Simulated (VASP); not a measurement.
# BN (R3m) in VASP: further runs

Aim: see how the results for BN move with the level of theory and the settings. Levels: PBE, LDA, r2SCAN+rVV10, r2SCAN, PBE+D4. Tasks: single point, relaxation of cell and atoms.

Everything below comes from runs of VASP 6.6.1. Logs are shortened: lines on timing, memory, paths and dates and some standing lists are left out, and cuts for length are marked.

### Step 1. The cell of the first run

The structure is trigonal, space group R3m (No. 160). The conventional cell has a = 2.500 Å, b = 2.500 Å, c = 9.760 Å, α = 90.00°, β = 90.00°, γ = 120.00°. Within 1.9 Å of B (site symmetry 3m) lie 3 N at 1.44 Å. Within 1.9 Å of N (site symmetry 3m) lie 3 B at 1.44 Å.

### Step 2. Single point, PBE

Contents of INCAR:

```
ALGO     = Normal         # electronic algorithm
EDIFF    = 1E-6           # SCF threshold, eV
ENCUT    = 520            # plane-wave cutoff, eV
GGA      = PE             # functional
ISIF     = 2              # what is computed and relaxed
ISMEAR   = -1             # smearing method
LASPH    = T              # aspherical terms in the spheres
LCHARG   = F              # write CHGCAR
LREAL    = F              # projectors in reciprocal space
LWAVE    = F              # write WAVECAR
NBANDS   = 11             # bands
NELM     = 80             # most SCF steps
PREC     = Accurate       # precision mode
SIGMA    = 0.02           # smearing width, eV
```

Contents of KPOINTS:

```
k-points
0
Gamma
  12 12 12
```

Contents of POSCAR:

```
BN
1.0
    1.2501241101      0.7217594915      3.2533304057
   -1.2501241101      0.7217594915      3.2533304057
    0.0000000000     -1.4435189830      3.2533304057
B N
1 1
Direct
    0.9996880830      0.9996880830      0.9996880830
    0.3327449170      0.3327449170      0.3327449170
```

Potentials or basis: VASP PAW PBE potentials, release 64 (B, N).

Run with:

```console
$ cat potpaw_PBE.64/B/POTCAR potpaw_PBE.64/N/POTCAR > POTCAR
$ mpirun -np 1 vasp_std > vasp.out
```

OUTCAR:

```text
EDIFF = 1E-6
   ENCUT = 520
   GGA = PE
   ISIF = 2
   ISMEAR = -1
   LASPH = T
   LREAL = F
   NELM = 80
   PREC = Accurate

 ion  position               nearest neighbor table
   1  1.000  1.000  1.000-   2 1.44   2 1.44   2 1.44
   2  0.333  0.333  0.333-   1 1.44   1 1.44   1 1.44

  LATTYP: Found a trigonal (rhomboedric) cell.
 ALAT       =     3.5592001606
 COS(alpha) =     0.7532646173

  Lattice vectors:

 A1 = (   1.2501241101,   0.7217594915,   3.2533304057)
 A2 = (  -1.2501241101,   0.7217594915,   3.2533304057)
 A3 = (   0.0000000000,  -1.4435189830,   3.2533304057)

Analysis of symmetry for initial positions (statically):
=====================================================================
 Subroutine PRICEL returns:
 Original cell was already a primitive cell.

 Routine SETGRP: Setting up the symmetry group for a
 trigonal (rhombohedral) supercell.

 Subroutine GETGRP returns: Found  6 space group operations
 (whereof  6 operations were pure point group operations)
 out of a pool of 12 trial point group operations.

The static configuration has the point symmetry C_3v.

Analysis of symmetry for dynamics (positions and initial velocities):
=====================================================================
 Subroutine PRICEL returns:
 Original cell was already a primitive cell.

 Routine SETGRP: Setting up the symmetry group for a
 trigonal (rhombohedral) supercell.

 Subroutine GETGRP returns: Found  6 space group operations
 (whereof  6 operations were pure point group operations)
 out of a pool of 12 trial point group operations.

The dynamic configuration has the point symmetry C_3v.

 Subroutine INISYM returns: Found  6 space group operations
 (whereof  6 operations are pure point group operations),
 and found     1 'primitive' translations

----------------------------------------------------------------------------------------

                                     Primitive cell

  volume of cell :      17.6127

  direct lattice vectors                    reciprocal lattice vectors
     1.250124110  0.721759491  3.253330406     0.399960289  0.230917180  0.102459109
    -1.250124110  0.721759491  3.253330406    -0.399960289  0.230917180  0.102459109
     0.000000000 -1.443518983  3.253330406     0.000000000 -0.461834361  0.102459109
[... 87 lines left out ...]
   NSW    =      0    number of steps for IOM
   IBRION =     -1    ionic relax: 0-MD 1-quasi-New 2-CG
   NFREE  =      0    steps in history (QN), initial steepest desc. (CG)
   ISIF   =      2    stress and relaxation
   ISYM   =      2    0-nonsym 1-usesym 2-fastsym
   POTIM  = 0.5000    time-step for ionic-motion
   TEBEG  =    0.0;   TEEND  =   0.0 temperature during run
   PSTRESS=    0.0 pullay stress
   NELECT =       8.0000    total number of electrons
   NUPDOWN=      -1.0000    fix difference up-down
   EMIN   =  10.00;   EMAX   =-10.00  energy-range for DOS
   EFERMI =   0.00;   METHOD = LEGACY
   ISMEAR =    -1;   SIGMA  =   0.02  broadening in eV -4-tet -1-fermi 0-gaus
   EFERMI_NEDOS =   21; number of points for ismear=-14 and -15
   IALGO  =     38    algorithm
   IMIX   =      4    mixing-type and parameters
     AMIX     =   0.40;   BMIX     =  1.00
     AMIX_MAG =   1.60;   BMIX_MAG =  1.00
  volume/ion in A,a.u.               =       8.81        59.43
  Fermi-wavevector in a.u.,A,eV,Ry     =   1.258432  2.378092 21.546887  1.583651
  Thomas-Fermi vector in A             =   2.392042
   LORBIT       =      0    0 simple, 1 ext, 2 COOP (PROOUT), +10 PAW based schemes
   GGA     = PE    functional components
   LHFCALC =     F    Hartree Fock is set to
   AEXX    =    0.0000 exact exchange contribution
   IVDW    =     0    specifies the selected vdW correction
   LEPSILON=     F    determine dielectric tensor
   LRPA    =     F    only Hartree local field effects (RPA)
 non-spin polarized calculation
  energy-cutoff  :      520.00
  volume of cell :       17.61
 maximum number of plane-waves:       499
   NGX = 13   NGY = 13   NGZ = 13

 number of electron       8.0000001 magnetization

 Free energy of the ion-electron system (eV)
  ---------------------------------------------------
  ext. energy  EPLUGINS =         0.00000000
  ---------------------------------------------------
  free energy    TOTEN  =       -17.56809803 eV

  energy without entropy =      -17.56809803  energy(sigma->0) =      -17.56809803

 E-fermi :   2.9787     XC(G=0): -10.2242

 val. band max:        2.4255819471   @ k =  -0.3333   0.2500  -0.0000
 cond. band min:       6.6425907813   @ k =   0.5000   0.5000   0.0000
 fundamental gap:      4.2170088342
 Fermi energy:         2.9786745322

 k-point     1 :       0.0000    0.0000    0.0000
  band No.  band energies     occupation
      1     -15.3951      2.00000
      2      -1.5466      2.00000
      3       1.1588      2.00000
      4       1.1588      2.00000
      5       7.8277      0.00000
      6      14.1487      0.00000
      7      14.1487      0.00000
      8      15.6700      0.00000
      9      17.4099      0.00000
     10      28.4771      0.00000
     11      31.2647      0.00000
[... 309 lines left out ...]
 k-point    24 :      -0.4167    0.1667   -0.0000
  band No.  band energies     occupation
      1     -11.9111      2.00000
      2      -6.1848      2.00000
      3      -2.9676      2.00000
      4       2.1535      2.00000
      5       7.6608      0.00000
      6      14.0277      0.00000
      7      16.1694      0.00000
      8      17.0069      0.00000
      9      20.5757      0.00000
     10      23.6035      0.00000
     11      26.0139      0.00000

 [... further k-points ...]

------------------------ aborting loop because EDIFF is reached ----------------------------------------

  FORCE on cell =-STRESS in cart. coord.  units (eV):
  Direction    XX          YY          ZZ          XY          YZ          ZX
  --------------------------------------------------------------------------------------
  -------------------------------------------------------------------------------------
  Total        0.5926413      0.5926413      0.3800621      0.0000000      0.0000000     -0.0000000
  in kB       53.9110092     53.9110092     34.5732397      0.0000000      0.0000000     -0.0000000
  external PRESSURE =      47.4650860 kB  Pullay stress =       0.0000000 kB

 VOLUME and BASIS-vectors are now :
 -----------------------------------------------------------------------------
  energy-cutoff  :      520.00
  volume of cell :       17.61
      direct lattice vectors                 reciprocal lattice vectors
     1.250124110  0.721759491  3.253330406     0.399960289  0.230917180  0.102459109
    -1.250124110  0.721759491  3.253330406    -0.399960289  0.230917180  0.102459109
     0.000000000 -1.443518983  3.253330406     0.000000000 -0.461834361  0.102459109

 POSITION                                       TOTAL-FORCE (eV/Angst)
 -----------------------------------------------------------------------------------
      0.00000      0.00000      9.75695         0.000000     -0.000000      0.008200
      0.00000      0.00000      3.24759         0.000000      0.000000     -0.008200
 -----------------------------------------------------------------------------------
    total drift:                                0.000000     -0.000000      0.000092

  FREE ENERGIE OF THE ION-ELECTRON SYSTEM (eV)
  ---------------------------------------------------
  free  energy   TOTEN  =       -17.5680980277 eV

  energy  without entropy=      -17.5680980277  energy(sigma->0) =      -17.56809803
```

OSZICAR:

```text
N       E                     dE             d eps       ncg     rms          rms(c)
DAV:   1     0.139928185755E+02    0.13993E+02   -0.46816E+03  4190   0.687E+02
DAV:   2    -0.185489017119E+02   -0.32542E+02   -0.31493E+02  4963   0.163E+02
DAV:   3    -0.193446230633E+02   -0.79572E+00   -0.79441E+00  5106   0.234E+01
DAV:   4    -0.193469017265E+02   -0.22787E-02   -0.22786E-02  4571   0.137E+00
DAV:   5    -0.193469103003E+02   -0.85738E-05   -0.85737E-05  5094   0.763E-02    0.799E+00
DAV:   6    -0.177553470866E+02    0.15916E+01   -0.51912E+00  4696   0.127E+01    0.365E+00
DAV:   7    -0.176044708311E+02    0.15088E+00   -0.24256E-01  4929   0.370E+00    0.223E+00
DAV:   8    -0.175674309611E+02    0.37040E-01   -0.11139E-01  5024   0.207E+00    0.260E-01
DAV:   9    -0.175677242229E+02   -0.29326E-03   -0.25713E-03  4596   0.417E-01    0.139E-01
DAV:  10    -0.175680762579E+02   -0.35203E-03   -0.48672E-04  4689   0.161E-01    0.240E-02
DAV:  11    -0.175680987020E+02   -0.22444E-04   -0.46929E-05  4989   0.468E-02    0.206E-02
DAV:  12    -0.175680980277E+02    0.67429E-06   -0.88380E-06  4641   0.198E-02
   1 F= -.17568098E+02 E0= -.17568098E+02  d E =-.244760E-13
```

Run time: 22 s. Hardware: 1 thread of Intel Xeon 6975P-C (Granite Rapids), shared host; peak memory 0.17 GiB.

What came out:

- Free energy: -17.5681 eV
- Pressure: 4.7 GPa
- Largest force: 0.008 eV/Å
- Band gap on the k mesh: 4.22 eV (least direct gap 4.71 eV)

Forces in eV/Å, atoms in the order of the input:
```
B    0.000  0.000  0.008
N    0.000  0.000 -0.008
```

Stress tensor (GPa, compression positive):
```
5.39 0.00 0.00
0.00 5.39 0.00
0.00 0.00 3.46
```

Levels at points of the mesh, in eV from the valence-band top:
```csv
k point,band 1,band 2,band 3,band 4,band 5,band 6,band 7,band 8
"(0.00, 0.00, 0.00)",-17.82,-3.97,-1.27,-1.27,5.40,11.72,11.72,13.24
"(0.50, 0.00, 0.00)",-14.59,-8.95,-4.05,-0.53,5.36,10.03,13.28,15.41
"(0.50, 0.50, 0.00)",-14.50,-8.79,-4.13,-1.23,4.22,9.92,14.55,18.15
"(0.50, 0.50, 0.50)",-17.48,-6.29,-1.29,-1.29,10.54,11.63,11.63,12.50
```

Caveat: the cell stands under pressure. A k mesh can miss the band edges.

### Step 3. Single point, LDA

Contents of INCAR:

```
PREC = Accurate
ENCUT = 520
EDIFF = 1E-7
ISMEAR = 0
SIGMA = 0.01
LREAL = False
LASPH = True
NELM = 80
ALGO = Normal
ISIF = 2
LWAVE = False
LCHARG = False
GGA = CA
NBANDS = 11
```

Contents of KPOINTS:

```
regular mesh
0
Gamma
  12 12 12
```

POSCAR is that of step 2.

Potentials or basis: VASP PAW LDA potentials, release 64 (B, N).

Run with:

```console
$ cat potpaw_LDA.64/B/POTCAR potpaw_LDA.64/N/POTCAR > POTCAR
$ mpirun -np 1 vasp_std > vasp.out
```

It took 27 s on 1 thread of Intel Xeon 6975P-C (Granite Rapids), shared host; peak memory 0.16 GiB.

The run converged. Its results:

```yaml
Free_energy: -19.2897 eV
Pressure: -3.1 GPa
Largest_force: 0.010 eV/Å
Band_gap_on_the_k_mesh: 4.02 eV (least direct gap 4.57 eV)
```

Forces in eV/Å, atoms in the order of the input:
```
B    0.000  0.000  0.010
N    0.000  0.000 -0.010
```

Stress tensor (GPa, compression positive):
```
-4.46  0.00  0.00
 0.00 -4.46  0.00
 0.00  0.00 -0.40
```

Levels at points of the mesh, in eV from the valence-band top:
| k point | band 1 | band 2 | band 3 | band 4 | band 5 | band 6 | band 7 | band 8 |
| --- | --- | --- | --- | --- | --- | --- | --- | --- |
| (0.00, 0.00, 0.00) | -17.62 | -4.00 | -1.28 | -1.28 | 5.10 | 11.60 | 11.60 | 13.07 |
| (0.50, 0.00, 0.00) | -14.35 | -8.92 | -4.07 | -0.54 | 5.20 | 10.00 | 12.91 | 15.07 |
| (0.50, 0.50, 0.00) | -14.26 | -8.75 | -4.15 | -1.26 | 4.02 | 9.90 | 14.18 | 17.79 |
| (0.50, 0.50, 0.50) | -17.25 | -6.41 | -1.31 | -1.31 | 10.27 | 11.51 | 11.51 | 12.60 |

Caveat: the cell stands under tension.

### Step 4. Single point, r2SCAN+rVV10

POSCAR is that of step 3.

Contents of INCAR.step1:

```
SYSTEM = BN
PREC = Accurate
ENCUT = 520
ISMEAR = -1
SIGMA = 0.02
LREAL = .FALSE.
LASPH = .TRUE.
NELM = 60
NBANDS = 11
GGA = PE
ALGO = Normal
EDIFF = 1E-4
LWAVE = .TRUE.
LCHARG = .FALSE.
```

Contents of INCAR.step2:

```
SYSTEM = BN
PREC = Accurate
ENCUT = 520
EDIFF = 1E-7
ISMEAR = -1
SIGMA = 0.02
LREAL = .FALSE.
LASPH = .TRUE.
NELM = 60
ALGO = Normal
ISIF = 2
LWAVE = .FALSE.
LCHARG = .FALSE.
METAGGA = R2SCAN
LMIXTAU = .TRUE.
LUSE_VDW = .TRUE.
IVDW_NL = 2
BPARAM = 11.95
CPARAM = 0.0093
NBANDS = 11
ISTART = 1
```

Contents of KPOINTS:

```
Automatic mesh
0
G
  10 10 10
  0 0 0
```

Potentials or basis: VASP PAW PBE potentials, release 64 (B, N).

Run with:

```console
$ cat potpaw_PBE.64/B/POTCAR potpaw_PBE.64/N/POTCAR > POTCAR
$ cp INCAR.step1 INCAR
$ mpirun -np 1 vasp_std > vasp.out
$ cp INCAR.step2 INCAR
$ mpirun -np 1 vasp_std > vasp.out
```

It took 98 s on 1 thread of Intel Xeon 6975P-C (Granite Rapids), shared host; peak memory 0.26 GiB.

The run converged. Its results:

```yaml
Free_energy: -19.1235 eV
Pressure: 0.4 GPa
Band_gap_on_the_k_mesh: 4.65 eV (least direct gap 5.57 eV)
```

Forces on the atoms (eV/Å):
```
B    0.000  0.000  0.002
N    0.000  0.000 -0.002
```

Stress tensor (GPa, compression positive):
```
 0.80  0.00  0.00
 0.00  0.80  0.00
 0.00  0.00 -0.33
```

Levels at points of the mesh, in eV from the valence-band top:
```
           k point  band 1  band 2  band 3  band 4  band 5  band 6  band 7  band 8
(0.00, 0.00, 0.00)  -18.90   -4.15   -1.36   -1.36    5.62   12.40   12.40   14.46
(0.50, 0.00, 0.00)  -15.58   -9.39   -4.27   -0.60    5.94   10.65   13.83   16.07
(0.50, 0.50, 0.00)  -15.48   -9.22   -4.35   -1.32    4.65   10.54   15.27   19.11
(0.50, 0.50, 0.50)  -18.56   -6.56   -1.39   -1.39   11.21   12.30   12.30   13.25
```

Caveat: the PAW data sets were made with another functional, which shifts forces and pressure a little. A k mesh can miss the band edges.

(Part 1 of 2 ends here.)
